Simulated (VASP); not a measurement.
A run of VASP 6.6.1 is set up as follows.

File INCAR:

```
SYSTEM = Pr4O
PREC = Accurate
ENCUT = 520
EDIFF = 1E-7
ISMEAR = 0
SIGMA = 0.1
LREAL = .FALSE.
LASPH = .TRUE.
NELM = 80
ALGO = Normal
ISIF = 2
LWAVE = .FALSE.
LCHARG = .FALSE.
GGA = PE
NBANDS = 37
```

KPOINTS

```
Automatic mesh
0
G
  4 4 4
  0 0 0
```

POSCAR

```
Pr4O
1.0
    4.9773611900      0.0000000000      0.0000000000
    0.0000000000      4.9773611900      0.0000000000
    0.0000000000      0.0000000000      5.2558628000
Pr O
4 1
Direct
    0.7407732000      0.7407732000      0.5000000000
    0.2592268000      0.2592268000      0.5000000000
    0.2592268000      0.7407732000      0.5000000000
    0.7407732000      0.2592268000      0.5000000000
    0.5000000000      0.5000000000      0.0000000000
```

Potentials or basis: VASP PAW PBE potentials, release 64 (Pr, O).

Launch:

```bash
$ cat potpaw_PBE.64/Pr/POTCAR potpaw_PBE.64/O/POTCAR > POTCAR
$ mpirun -np 1 vasp_std > vasp.out
```

(1) What does it give for the largest force?

(2) Predict the pressure.

(3) What does it give for the band gap on the k mesh?

## Answers

(1) 2.085 eV/Å.

(2) 9.0 GPa.

(3) zero (band 29 reaches 5.58 eV, above the bottom of band 30 at 5.54 eV).

Caveat: spin-orbit coupling is left out, which moves the levels of the heavy elements; the run has no spin polarisation; without U or exact exchange the f levels are misplaced, which can close gaps and shift moments and volumes; forces of over 1 eV/Å act on the atoms, so gaps and moduli don't describe the material at rest.

Timing: the PBE single point behind this (5 atoms in its input) took 9.3 min of wall time on one MPI rank of Intel Xeon Platinum 8375C (Ice Lake). The host was shared, so the time is rough.
